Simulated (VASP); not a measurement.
## AlB17N17 (a cell with a defect): single point with PBE

The system is AlB17N17 (a cell with a defect).

```
CELL_PARAMETERS angstrom
7.46503 0.00000 0.00000
-3.73252 6.46491 0.00000
0.00000 0.00000 6.49548
ATOMIC_POSITIONS crystal
B 0.10105 0.22687 0.21596
B 0.15948 0.07454 0.90741
B 0.10385 0.55768 0.24954
B 0.20958 0.43179 0.78938
B 0.10199 0.88407 0.22106
B 0.20917 0.76393 0.80748
B 0.43961 0.22131 0.21594
B 0.58441 0.06858 0.76560
B 0.43416 0.56055 0.24269
B 0.43685 0.88952 0.24258
B 0.54609 0.75654 0.76210
B 0.77305 0.22496 0.24616
B 0.88810 0.09208 0.74369
B 0.77746 0.55977 0.24839
B 0.89071 0.43797 0.74806
B 0.77128 0.89088 0.24188
B 0.88614 0.76242 0.75147
N 0.10320 0.20633 0.80143
N 0.21518 0.11281 0.15185
N 0.10314 0.54363 0.79867
N 0.21439 0.44554 0.24146
N 0.10041 0.87574 0.82343
N 0.21550 0.78100 0.25015
N 0.54789 0.11375 0.23596
N 0.42406 0.53744 0.74976
N 0.54488 0.44291 0.27682
N 0.43351 0.87326 0.79148
N 0.54833 0.77986 0.24599
N 0.78059 0.21270 0.72671
N 0.88275 0.11323 0.24123
N 0.79049 0.54731 0.70272
N 0.88191 0.44621 0.24515
N 0.76931 0.87019 0.73968
N 0.88220 0.77985 0.24023
Al 0.55204 0.45738 0.57705
```

```
Program                : VASP 6.6.1
Task                   : single point
Functional             : PBE
Potentials or basis    : VASP PAW PBE potentials, release 64 (B, N, Al)
Cutoff                 : 520 eV
k mesh                 : 1 × 1 × 1, shifted
Occupations            : fermi-dirac, width 0.01 eV
Spin                   : no spin polarisation
Dipole correction      : no
Charge                 : 3
Further INCAR settings : LREAL = Auto; ALGO = Normal; EDIFF = 1e-06; NBANDS = 92; NELECT = 136.0
```

The largest force is 0.313 eV/Å.

Forces in eV/Å, atoms in the order of the input:
```
B   -0.148  0.076  0.102
B    0.020 -0.064  0.045
B   -0.193  0.126  0.008
B    0.253 -0.132  0.019
B   -0.078  0.031 -0.047
B    0.082 -0.036  0.011
B   -0.102  0.041 -0.001
B    0.040 -0.045 -0.088
B   -0.184  0.098 -0.034
B   -0.164  0.123  0.000
B    0.147 -0.112 -0.036
B   -0.229  0.040 -0.037
B    0.130 -0.045  0.060
B   -0.055  0.028  0.015
B    0.121  0.001 -0.011
B   -0.203  0.079  0.016
B    0.099 -0.095 -0.010
N   -0.132  0.013 -0.083
N    0.104  0.000 -0.067
N   -0.179  0.099 -0.010
N    0.188 -0.117 -0.047
N   -0.045  0.000 -0.059
N    0.105 -0.183  0.020
N    0.158 -0.043  0.004
N   -0.124  0.092  0.156
N    0.024 -0.133  0.086
N   -0.127  0.135  0.077
N    0.249 -0.140  0.000
N   -0.198  0.055  0.051
N    0.196 -0.141 -0.026
N    0.051  0.289 -0.106
N    0.158 -0.054 -0.008
N   -0.111  0.073  0.040
N    0.067 -0.060  0.025
Al   0.080  0.002 -0.066
```

Levels at points of the mesh, in eV from the Fermi level:
| k point | band 64 | band 65 | band 66 | band 67 | band 68 | band 69 | band 70 | band 71 | band 72 | band 73 |
| --- | --- | --- | --- | --- | --- | --- | --- | --- | --- | --- |
| (0.25, 0.25, 0.25) | -1.22 | -0.97 | -0.80 | -0.57 | -0.27 | 2.05 | 3.37 | 3.80 | 4.12 | 4.42 |

It took 9.7 min on 1 thread of Intel Xeon 8481C, with other jobs on the host, peak memory 0.43 GiB.

Caveat: the cell carries a net charge on a neutralising background, which shifts energy and pressure; the cell is charged against a uniform background, so pressure and absolute levels hang on convention.
